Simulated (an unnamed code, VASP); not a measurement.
**Al3B2N: VASP beside the unnamed code**

```
Al B N
1.0
     2.73052   -4.16383    0.00000
     2.73052    4.16383    0.00000
     0.00000    0.00000    2.71795
Al B N
3 2 1
Cartesian
  0.0000 0.0000 0.0000
  1.3653 -2.0819 1.3590
  1.3653 2.0819 1.3590
  2.7305 2.3681 0.0000
  2.7305 -2.3681 0.0000
  2.7305 0.0000 0.0000
```

Change from the starting cell: species swapped into the NaH2Pd3 type (Cmmm, No. 65).

Alike in both runs: task relaxation of cell and atoms; functional PBE; k mesh 4 × 4 × 6; occupations gaussian, width 0.1 eV; no spin polarisation.

```csv
,VASP,unnamed code
version,VASP 6.6.1,unnamed code
potentials or method,"VASP PAW PBE potentials, release 64 (Al, B, N)","scalar-relativistic, plane waves, PAW"
plane-wave cutoff (eV),600,420
valence electrons in the cell,20,20
```

|  | VASP | unnamed code | unnamed code less VASP |
| --- | --- | --- | --- |
| gap on the k mesh at the Fermi level, each at its own relaxed structure (eV) | none | none | - |
| relaxed volume (Å³/atom) | 12.62 | 12.66 | +0.039 |
| relaxed length of the cell vector where the two differ most in proportion (Å) | 4.956 | 4.964 | +0.0080 |

A gap of «none» marks a metal or a gap that the smearing closes.

The k mesh is coarse, so the values compare programs but aren't converged. Noted on VASP's run: the volume moved by over 15 %.

Run times:

|  | VASP | unnamed code |
| --- | --- | --- |
| wall time | not given | 29 s |
| run on | 1 core | 1 thread |
| processor | AMD EPYC 9R45 (Zen 5) | Arm Neoverse V2 |
| launch command | `mpirun -np 1 vasp_std > vasp.out` | `dft run input.yaml --threads 1 --pin off --max-ram 2560MiB --backend cpu --events-out ev --progress --plain --runs-dir out` |

Each time is that of a single run on a host shared with other jobs, which can slow it. The unnamed code's time covers its whole relaxation, of 15 steps. The unnamed code was a development build.
